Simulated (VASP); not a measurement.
# GdO: single point with PBE

GdO:

```
Gd O
1.0
     3.11330    0.00000    0.00000
    -1.55665    2.69620    0.00000
     0.00000    0.00000    3.03843
Gd O
1 1
Direct
  0.00000 0.00000 0.00000
  0.66667 0.33333 0.50000
```

```
Program                : VASP 6.6.1
Task                   : single point
Functional             : PBE
Potentials or basis    : VASP PAW PBE potentials, release 64 (Gd, O)
Cutoff                 : 520 eV
k mesh                 : 10 × 10 × 9
Occupations            : fermi-dirac, width 0.05 eV
Spin                   : collinear spin, ferromagnetic start
Starting moments       : [-5.69, 0.0] μB
Dipole correction      : no
Further INCAR settings : ALGO = Normal; EDIFF = 1e-06; NBANDS = 23
```

The pressure is 31.8 GPa, the net moment is -7.17 μB per cell and the site moments are Gd -6.82; O +0.02 μB. The valence electrons inside the program's atomic spheres are Gd 15.50; O 5.06.

Stress tensor (GPa, compression positive):
```
32.42  0.00  0.00
 0.00 32.42  0.00
 0.00  0.00 30.50
```

Levels at points of the mesh, in eV from the Fermi level:
Spin up:
```tsv
k point	band 5	band 6	band 7	band 8	band 9	band 10	band 11	band 12
(0.00, 0.00, 0.00)	-19.59	-5.37	-5.37	-4.48	-1.62	-0.25	0.87	0.87
(0.50, 0.00, 0.00)	-18.02	-7.05	-6.01	-4.71	-1.20	0.64	0.68	0.92
```
Spin down:
```tsv
k point	band 14	band 15	band 16	band 17	band 18	band 19
(0.00, 0.00, 0.00)	-4.17	-3.38	-2.70	0.88	3.59	3.59
(0.50, 0.00, 0.00)	-4.09	-3.48	-2.16	3.59	5.49	5.53
```

Run time: 120 s on 1 thread of AMD EPYC 9R45 (Zen 5) (shared host), peak memory 0.17 GiB.

Caveat: spin-orbit coupling is left out, which moves the levels of the heavy elements; a cell with one magnetic atom can't hold antiferromagnetic order, which such compounds often take; without U or exact exchange the f levels are misplaced, which can close gaps and shift moments and volumes. The state reached can hang on the start; a lower one may exist.
